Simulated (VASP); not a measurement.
Input of a VASP 6.6.1 run:

Contents of INCAR:

```
ALGO = Normal
EDIFF = 1E-7
EDIFFG = -0.01
ENCUT = 500
GGA = PE
GGA_COMPAT = F
IBRION = 2
ISIF = 3
ISMEAR = 0
LASPH = T
LCHARG = F
LREAL = F
LWAVE = F
NELM = 120
NELMIN = 4
NSW = 100
PREC = Accurate
SIGMA = 0.1
```

Contents of KPOINTS:

```
k-points
0
Gamma
  12 12 12
```

POSCAR

```
SbSe2
1.0
    0.0000000000      3.4587571514      3.4587571514
    3.4587571514      0.0000000000      3.4587571514
    3.4587571514      3.4587571514      0.0000000000
Sb Se
1 2
Direct
    0.0000000000      0.0000000000      0.0000000000
    0.2500000000      0.2500000000      0.2500000000
    0.7500000000      0.7500000000      0.7500000000
```

Potentials or basis: VASP PAW PBE potentials, release 64 (Sb, Se).

Command:

```bash
$ cat potpaw_PBE.64/Sb/POTCAR potpaw_PBE.64/Se/POTCAR > POTCAR
$ mpirun -np 1 vasp_std > vasp.out
```

Task: Predict the relaxed cell.

Result: a = 4.884 Å, b = 4.884 Å, c = 4.884 Å, α = 60.00°, β = 60.00°, γ = 60.00°.

Task: Predict the space group after relaxing (to 0.1 Å).

Result: Fm-3m (No. 225).

Task: Estimate the band gap on the k mesh.

Result: Zero (an odd number of electrons rules out a gap without spin polarisation).

Final structure:
```cif
data_structure
_symmetry_space_group_name_H-M 'P 1'
_symmetry_Int_Tables_number 1
_cell_length_a 4.8841
_cell_length_b 4.8841
_cell_length_c 4.8841
_cell_angle_alpha 60.000
_cell_angle_beta 60.000
_cell_angle_gamma 60.000
_cell_volume 82.39
loop_
_atom_site_label
_atom_site_type_symbol
_atom_site_fract_x
_atom_site_fract_y
_atom_site_fract_z
_atom_site_occupancy
Sb1 Sb 0.00000 0.00000 0.00000 1
Se1 Se 0.25000 0.25000 0.25000 1
Se2 Se 0.75000 0.75000 0.75000 1
```

Caveat: spin-orbit coupling is left out, which moves the levels of the heavy elements; an odd number of electrons without spin polarisation forces a metal; a magnetic or distorted state may lie lower.

Timing: the PBE cell relaxation behind this (3 atoms in its input) took 82 s of wall time on one MPI rank of Intel Xeon 8481C. The host was shared with other jobs, which can slow a run.
